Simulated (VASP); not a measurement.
# CoO (I4/mmm) in VASP: single point with PBE+U

Aim: the single point of CoO with PBE+U.

Program: VASP 6.6.1. These are calculated values, not measurements. Logs are shortened: lines on timing, memory, paths and dates and some standing lists are left out, and cuts for length are marked.

### 1 The cell of the first run

Symmetry: I4/mmm, No. 139, tetragonal system. The conventional cell has a = 3.034 Å, b = 3.034 Å, c = 4.687 Å, α = 90.00°, β = 90.00°, γ = 90.00°. Within 2.8 Å of Co (site symmetry 4/mmm) lie 6 O at 2.15 to 2.34 Å. Within 2.8 Å of O (site symmetry 4/mmm) lie 6 Co at 2.15 to 2.34 Å.

### 2 Single point, PBE+U, collinear spin, ferromagnetic start (10.79 Å³/atom)

File INCAR:

```
SYSTEM = CoO
PREC = Accurate ; ENCUT = 700
EDIFF = 1E-6 ; ISMEAR = 0
SIGMA = 0.01 ; LREAL = .FALSE.
LASPH = .TRUE. ; NELM = 200
ALGO = Normal ; ISIF = 2
LWAVE = .FALSE. ; LCHARG = .TRUE.
ISPIN = 2 ; MAGMOM = 2.84 0.26
LORBIT = 11 ; LMAXMIX = 4
LDAU = .TRUE. ; LDAUTYPE = 2
LDAUL = 2 -1 ; LDAUU = 3.32 0
LDAUJ = 0 0 ; LDAUPRINT = 1
GGA = PE ; LELF = .TRUE.
LVHAR = .TRUE. ; NBANDS = 22
GGA_COMPAT = .FALSE.
```

File KPOINTS:

```
regular mesh
0
G
  16 16 16
  0 0 0
```

File POSCAR:

```
CoO
1.0
   -1.5172219320      1.5172219320      2.3434850669
    1.5172219320     -1.5172219320      2.3434850669
    1.5172219320      1.5172219320     -2.3434850669
Co O
1 1
Direct
    0.0000000000      0.0000000000      0.0000000000
    0.5000000000      0.5000000000      0.0000000000
```

Potentials or basis: VASP PAW PBE potentials, release 64 (Co_sv, O).

Run with:

```bash
$ cat potpaw_PBE.64/Co_sv/POTCAR potpaw_PBE.64/O/POTCAR > POTCAR
$ mpirun -np 1 vasp_std > vasp.out
```

OUTCAR:

```text
SYSTEM = CoO
   PREC = Accurate
   ENCUT = 700
   EDIFF = 1E-6
   ISMEAR = 0
   LREAL = .FALSE.
   LASPH = .TRUE.
   NELM = 200
   ISIF = 2
   ISPIN = 2
   LORBIT = 11
   GGA = PE

 ion  position               nearest neighbor table
   1  0.000  0.000  0.000-   2 2.15   2 2.15   2 2.15   2 2.15
   2  0.500  0.500  0.000-   1 2.15   1 2.15   1 2.15   1 2.15

  LATTYP: Found a body centered tetragonal cell.
 ALAT       =     3.0344438640
 C/A-ratio  =     1.5445895010

  Lattice vectors:

 A1 = (  -1.5172219320,   1.5172219320,   2.3434850669)
 A2 = (   1.5172219320,  -1.5172219320,   2.3434850669)
 A3 = (   1.5172219320,   1.5172219320,  -2.3434850669)

Analysis of symmetry for initial positions (statically):
=====================================================================
 Subroutine PRICEL returns:
 Original cell was already a primitive cell.

 Routine SETGRP: Setting up the symmetry group for a
 body centered tetragonal supercell.

 Subroutine GETGRP returns: Found 16 space group operations
 (whereof 16 operations were pure point group operations)
 out of a pool of 16 trial point group operations.

The static configuration has the point symmetry D_4h.

Analysis of symmetry for dynamics (positions and initial velocities):
=====================================================================
 Subroutine PRICEL returns:
 Original cell was already a primitive cell.

 Routine SETGRP: Setting up the symmetry group for a
 body centered tetragonal supercell.

 Subroutine GETGRP returns: Found 16 space group operations
 (whereof 16 operations were pure point group operations)
 out of a pool of 16 trial point group operations.

The dynamic configuration has the point symmetry D_4h.

Analysis of structural, dynamic, and magnetic symmetry:
=====================================================================
 Subroutine PRICEL returns:
 Original cell was already a primitive cell.

 Routine SETGRP: Setting up the symmetry group for a
 body centered tetragonal supercell.

 Subroutine GETGRP returns: Found 16 space group operations
 (whereof 16 operations were pure point group operations)
 out of a pool of 16 trial point group operations.

The overall configuration has the point symmetry D_4h.

 Subroutine INISYM returns: Found 16 space group operations
 (whereof 16 operations are pure point group operations),
 and found     1 'primitive' translations

----------------------------------------------------------------------------------------

                                     Primitive cell

  volume of cell :      21.5785

  direct lattice vectors                    reciprocal lattice vectors
    -1.517221932  1.517221932  2.343485067     0.000000000  0.329549679  0.213357451
     1.517221932 -1.517221932  2.343485067     0.329549679  0.000000000  0.213357451
     1.517221932  1.517221932 -2.343485067     0.329549679  0.329549679  0.000000000

  length of vectors
     3.177396267  3.177396267  3.177396267     0.392586796  0.392586796  0.466053625

  position of ions in fractional coordinates (direct lattice)
     0.000000000  0.000000000  0.000000000
     0.500000000  0.500000000  0.000000000

  ion indices of the primitive-cell ions
   primitive index   ion index
                 1           1
                 2           2

----------------------------------------------------------------------------------------
[... 60 lines left out ...]
 SYSTEM =  CoO
   PREC   = accura    normal or accurate (medium, high low for compatibility)
   ISTART =      0    job   : 0-new  1-cont  2-samecut
   ICHARG =      2    charge: 1-file 2-atom 10-const
   ISPIN  =      2    spin polarized calculation?
   LNONCOLLINEAR =      F non collinear calculations
   LSORBIT =      F    spin-orbit coupling
   LASPH  =      T    aspherical Exc in radial PAW
   ENCUT  =  700.0 eV  51.45 Ry    7.17 a.u.   6.85  6.85  6.85*2*pi/ulx,y,z
   NELM   =    200;   NELMIN=  2; NELMDL= -5     # of ELM steps
   EDIFF  = 0.1E-05   stopping-criterion for ELM
   LREAL  =      F    real-space projection
[... 7 lines left out ...]
   TEBEG  =    0.0;   TEEND  =   0.0 temperature during run
   PSTRESS=    0.0 pullay stress
   NELECT =      23.0000    total number of electrons
   NUPDOWN=      -1.0000    fix difference up-down
   EMIN   =  10.00;   EMAX   =-10.00  energy-range for DOS
   EFERMI =   0.00;   METHOD = LEGACY
   ISMEAR =     0;   SIGMA  =   0.01  broadening in eV -4-tet -1-fermi 0-gaus
   EFERMI_NEDOS =   21; number of points for ismear=-14 and -15
   IALGO  =     38    algorithm
   IMIX   =      4    mixing-type and parameters
     AMIX     =   0.40;   BMIX     =  1.00
     AMIX_MAG =   1.60;   BMIX_MAG =  1.00
  volume/ion in A,a.u.               =      10.79        72.81
  Fermi-wavevector in a.u.,A,eV,Ry     =   1.672286  3.160163 38.049258  2.796542
  Thomas-Fermi vector in A             =   2.757460
   LORBIT       =     11    0 simple, 1 ext, 2 COOP (PROOUT), +10 PAW based schemes
 LDA+U is selected, type is set to LDAUTYPE =  2
   angular momentum for each species LDAUL =     2   -1
   U (eV)           for each species LDAUU =   3.3  0.0
   J (eV)           for each species LDAUJ =   0.0  0.0
   GGA     = PE    functional components
   LHFCALC =     F    Hartree Fock is set to
   AEXX    =    0.0000 exact exchange contribution
   IVDW    =     0    specifies the selected vdW correction
   LEPSILON=     F    determine dielectric tensor
   LRPA    =     F    only Hartree local field effects (RPA)
 spin polarized calculation
 Gauss-broadening in eV      SIGMA  =   0.01
  energy-cutoff  :      700.00
  volume of cell :       21.58
 maximum number of plane-waves:       930
   NGX = 13   NGY = 13   NGZ = 13

atom =   1  type =  1  l = 2

 onsite density matrix

spin component  1

  0.9553  0.0000 -0.0000 -0.0000 -0.0000
  0.0000  0.9207 -0.0000 -0.0000  0.0000
 -0.0000 -0.0000  0.9433 -0.0000 -0.0000
 -0.0000 -0.0000 -0.0000  0.9207 -0.0000
 -0.0000  0.0000 -0.0000 -0.0000  0.9305

spin component  2

  0.1152 -0.0000  0.0000  0.0000  0.0000
 -0.0000  0.9092  0.0000  0.0000 -0.0000
  0.0000  0.0000  0.0595  0.0000 -0.0000
  0.0000  0.0000  0.0000  0.9092 -0.0000
  0.0000 -0.0000 -0.0000 -0.0000  0.0304

 occupancies and eigenvectors

  o =  0.0304  v =  0.0000  0.0000  0.0000  0.0000  0.0000  0.0000 -0.0000 -0.0000 -0.0000  1.0000      0.0000  0.0000  0.0000  0.0000  0.0000  0.0000  0.0000  0.0000  0.0000  0.0000
  o =  0.0595  v =  0.0000  0.0000  0.0000  0.0000  0.0000  0.0000  0.0000 -1.0000  0.0000 -0.0000      0.0000  0.0000  0.0000  0.0000  0.0000  0.0000  0.0000  0.0000  0.0000  0.0000
  o =  0.1152  v =  0.0000  0.0000  0.0000  0.0000  0.0000  1.0000  0.0000  0.0000  0.0000  0.0000      0.0000  0.0000  0.0000  0.0000  0.0000  0.0000  0.0000  0.0000  0.0000  0.0000
  o =  0.9092  v =  0.0000  0.0000  0.0000  0.0000  0.0000  0.0000 -0.1745  0.0000 -0.9847 -0.0000      0.0000  0.0000  0.0000  0.0000  0.0000  0.0000  0.0000  0.0000  0.0000  0.0000
  o =  0.9092  v =  0.0000  0.0000  0.0000  0.0000  0.0000  0.0000 -0.9847 -0.0000  0.1745  0.0000      0.0000  0.0000  0.0000  0.0000  0.0000  0.0000  0.0000  0.0000  0.0000  0.0000
  o =  0.9207  v =  0.0000  0.9220  0.0000 -0.3872 -0.0000  0.0000  0.0000  0.0000  0.0000  0.0000      0.0000  0.0000  0.0000  0.0000  0.0000  0.0000  0.0000  0.0000  0.0000  0.0000
  o =  0.9207  v =  0.0000  0.3872  0.0000  0.9220 -0.0000  0.0000  0.0000  0.0000  0.0000  0.0000      0.0000  0.0000  0.0000  0.0000  0.0000  0.0000  0.0000  0.0000  0.0000  0.0000
  o =  0.9305  v =  0.0000 -0.0000  0.0000  0.0000 -1.0000  0.0000  0.0000  0.0000  0.0000  0.0000      0.0000  0.0000  0.0000  0.0000  0.0000  0.0000  0.0000  0.0000  0.0000  0.0000
  o =  0.9433  v =  0.0000 -0.0000  1.0000 -0.0000  0.0000  0.0000  0.0000  0.0000  0.0000  0.0000      0.0000  0.0000  0.0000  0.0000  0.0000  0.0000  0.0000  0.0000  0.0000  0.0000
  o =  0.9553  v =  1.0000  0.0000  0.0000  0.0000  0.0000  0.0000  0.0000  0.0000  0.0000  0.0000      0.0000  0.0000  0.0000  0.0000  0.0000  0.0000  0.0000  0.0000  0.0000  0.0000

 number of electron      22.9999982 magnetization       2.9996970

 Free energy of the ion-electron system (eV)
  ---------------------------------------------------
  ext. energy  EPLUGINS =         0.00000000
  ---------------------------------------------------
  free energy    TOTEN  =       -11.58797457 eV

  energy without entropy =      -11.58797457  energy(sigma->0) =      -11.58797457

 E-fermi :   6.9484     XC(G=0): -11.9748

 val. band max:        6.8697272565   @ k =   0.5000   0.0000   0.0000
 cond. band min:       7.0652718038   @ k =   0.5000   0.5000   0.5000
 fundamental gap:      0.1955445473
 Fermi energy:         6.9483522793

 spin component 1

 k-point     1 :       0.0000    0.0000    0.0000
  band No.  band energies     occupation
      1     -89.5565      1.00000
      2     -53.3612      1.00000
      3     -53.3612      1.00000
      4     -51.6653      1.00000
      5     -11.7538      1.00000
      6       1.8784      1.00000
[... 1193 lines left out ...]
     21      29.6529      0.00000
     22      30.7524      0.00000

 [... further k-points ...]

------------------------ aborting loop because EDIFF is reached ----------------------------------------

  FORCE on cell =-STRESS in cart. coord.  units (eV):
  Direction    XX          YY          ZZ          XY          YZ          ZX
  --------------------------------------------------------------------------------------
  -------------------------------------------------------------------------------------
  Total       -1.3826465     -1.3826465     -1.3154716      0.0000000      0.0000000      0.0000000
  in kB     -102.6600147   -102.6600147    -97.6723500      0.0000000      0.0000000      0.0000000
  external PRESSURE =    -100.9974598 kB  Pullay stress =       0.0000000 kB

 VOLUME and BASIS-vectors are now :
 -----------------------------------------------------------------------------
  energy-cutoff  :      700.00
  volume of cell :       21.58
      direct lattice vectors                 reciprocal lattice vectors
    -1.517221932  1.517221932  2.343485067     0.000000000  0.329549679  0.213357451
     1.517221932 -1.517221932  2.343485067     0.329549679  0.000000000  0.213357451
     1.517221932  1.517221932 -2.343485067     0.329549679  0.329549679  0.000000000

 POSITION                                       TOTAL-FORCE (eV/Angst)
 -----------------------------------------------------------------------------------
      0.00000      0.00000      0.00000        -0.000000     -0.000000      0.000000
      0.00000      0.00000      2.34349         0.000000      0.000000      0.000000
 -----------------------------------------------------------------------------------
    total drift:                                0.000000     -0.000000     -0.000000

  FREE ENERGIE OF THE ION-ELECTRON SYSTEM (eV)
  ---------------------------------------------------
  free  energy   TOTEN  =       -11.5879745713 eV

  energy  without entropy=      -11.5879745713  energy(sigma->0) =      -11.58797457

 total charge

# of ion       s       p       d       tot
------------------------------------------
    1        2.137   6.051   6.669  14.858
    2        1.547   3.421   0.000   4.968
--------------------------------------------------
tot          3.684   9.472   6.669  19.825

 magnetization (x)

# of ion       s       p       d       tot
------------------------------------------
    1        0.015   0.010   2.642   2.667
    2        0.022   0.185   0.000   0.206
--------------------------------------------------
tot          0.036   0.195   2.642   2.873
```

Run time: 7.3 min. Hardware: 1 thread of Intel Xeon Platinum 8488C (Sapphire Rapids), shared host; peak memory 0.46 GiB.

Results:

```yaml
Free_energy: -11.5880 eV
Pressure: -10.1 GPa
Band_gap_on_the_k_mesh: 0.20 eV (least direct gap 0.95 eV)
Net_moment: 3.00 μB per cell
Site_moments: Co +2.67; O +0.21 μB
Valence_electrons_inside_the_program's_atomic_spheres: Co 14.86; O 4.97
```

Eigenvalues of the final occupation matrices:
```tsv
site	spin	trace	eigenvalues
site 1 d	1	4.67	0.92 0.92 0.93 0.94 0.96
site 1 d	2	2.02	0.03 0.06 0.12 0.91 0.91
```

Caveat: the cell stands under tension; a cell with one magnetic atom can't hold antiferromagnetic order, which such compounds often take. The state reached can hang on the start; a lower one may exist.
